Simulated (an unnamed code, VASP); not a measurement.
## Two plane-wave programs on Sn2GeP2

```
CELL_PARAMETERS angstrom
-2.57962 2.57962 4.42009
2.57962 -2.57962 4.42009
2.57962 2.57962 -4.42009
ATOMIC_POSITIONS crystal
Sn 0.16182 0.16182 0.00000
Sn 0.83818 0.83818 0.00000
Ge 0.50000 0.50000 0.00000
P 0.75000 0.25000 0.50000
P 0.25000 0.75000 0.50000
```

Alike in both runs: functional PBE; k mesh 6 × 6 × 6; occupations gaussian, width 0.1 eV; no spin polarisation.

The unnamed code relaxed the structure, and its values are those at the end. VASP's run is a single point on that final structure, the one shown.

|  | VASP | unnamed code |
| --- | --- | --- |
| version | VASP 6.6.1 | unnamed code |
| potentials or method | VASP PAW PBE potentials, release 64 (Sn_d, Ge_d, P) | scalar-relativistic, plane waves, PAW |
| plane-wave cutoff (eV) | 520 | 420 |
| valence electrons in the cell | 52 | 52 |

|  | VASP | unnamed code | unnamed code less VASP |
| --- | --- | --- | --- |
| gap on the k mesh at the Fermi level (eV) | none | none | - |
| pressure (GPa) | 0.0 | 0.1 | +0.08 |

A gap of «none» marks a metal or a gap that the smearing closes. With one functional, cell and mesh, what is left measures potentials, basis and numerics.

How long it took:

- unnamed code: 37 s of wall time on 1 thread of an Arm Neoverse V2, started by `dft run input.yaml --threads 1 --pin off --max-ram 2560MiB --backend cpu --events-out ev --progress --plain --runs-dir out`.

Each run was timed once on a shared host, so it is rough. The unnamed code's time covers its whole relaxation, of 5 steps. The unnamed code was a development build.
